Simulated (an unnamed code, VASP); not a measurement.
# Si2Mo: VASP beside the unnamed code

INCAR

```
PREC     = Accurate       # precision mode
ENCUT    = 520            # plane-wave cutoff, eV
EDIFF    = 1E-8           # SCF threshold, eV
ISMEAR   = -1             # smearing method
SIGMA    = 0.08           # smearing width, eV
LREAL    = F              # projectors in reciprocal space
LASPH    = T              # aspherical terms in the spheres
NELM     = 80             # most SCF steps
ALGO     = Normal         # electronic algorithm
ISIF     = 2              # what is computed and relaxed
LWAVE    = F              # write WAVECAR
LCHARG   = F              # write CHGCAR
GGA      = PS             # functional
LEFG     = T            
NBANDS   = 18             # bands
```

File KPOINTS:

```
regular mesh
0
Gamma
  16 16 16
```

File POSCAR:

```
Si2Mo
1.0
   -1.5673377739      1.5673377739      3.8502632003
    1.5673377739     -1.5673377739      3.8502632003
    1.5673377739      1.5673377739     -3.8502632003
Si Mo
2 1
Direct
    0.3330000000      0.3330000000      0.0000000000
    0.6670000000      0.6670000000      0.0000000000
    0.0000000000      0.0000000000      0.0000000000
```

Input for the unnamed code:

```yaml
crystal:
  lattice:
    - [-1.5673377739, 1.5673377739, 3.8502632003]
    - [1.5673377739, -1.5673377739, 3.8502632003]
    - [1.5673377739, 1.5673377739, -3.8502632003]
  atoms:
    - { symbol: Si, position: [0.333, 0.333, 0.0] }
    - { symbol: Si, position: [0.667, 0.667, 0.0] }
    - { symbol: Mo, position: [0.0, 0.0, 0.0] }
kpoints:
  mp_grid: { grid: [16, 16, 16] }
scf:
  occupations: { method: fermi_dirac, width: 0.08 }
hamiltonian:
  xc: pbesol
  pseudopotentials: { kind: all_electron, datasets: crystal }
output:
  forces: true
  stress: true
  eigenvalues: true
  efg: { contact_densities: true }
```

Change from the starting cell: volume scaled by 0.94, crystal datasets.

Alike in both runs: task electric field gradients; functional PBEsol; k mesh 16 × 16 × 16; occupations fermi-dirac, width 0.08 eV; no spin polarisation.

|  | VASP | unnamed code |
| --- | --- | --- |
| version | VASP 6.6.1 | unnamed code |
| potentials or method | VASP PAW PBE potentials, release 64 (Si, Mo_sv), cutoff 520 eV | all-electron PAW with datasets made for the crystal, scalar-relativistic |

VASP gave:

```
pressure (GPa)                                                : 12.7
traceless stress, the component that is largest in VASP (GPa) : 0.52
rms of the force components (eV/Å)                            : 0.106
size of Vzz on the site where it differs most (V/Å²)          : 66.9
```

Task: Estimate the unnamed code's values.

Result: Pressure (GPa): 12.2; traceless stress, the component that is largest in VASP (GPa): 0.50; rms of the force components (eV/Å): 0.108; size of Vzz on the site where it differs most (V/Å²): 67.8.

VASP's potentials were made for PBE, not for PBEsol. Atom by atom the forces differ by 0.002 eV/Å (rms over components). The unnamed code ran all-electron here, and VASP with PAW potentials.

How long it took:

- unnamed code: 28 s of wall time on 1 thread of an Arm Neoverse V2, started by `dft run input.yaml --threads 1 --pin off --max-ram 4096MiB --backend cpu --events-out ev --progress --plain --runs-dir out`.

Each run was timed once on a host shared with other jobs, which can slow it. A run may also have computed things that aren't shown. The unnamed code was a development build. These times show the scale of the cost.
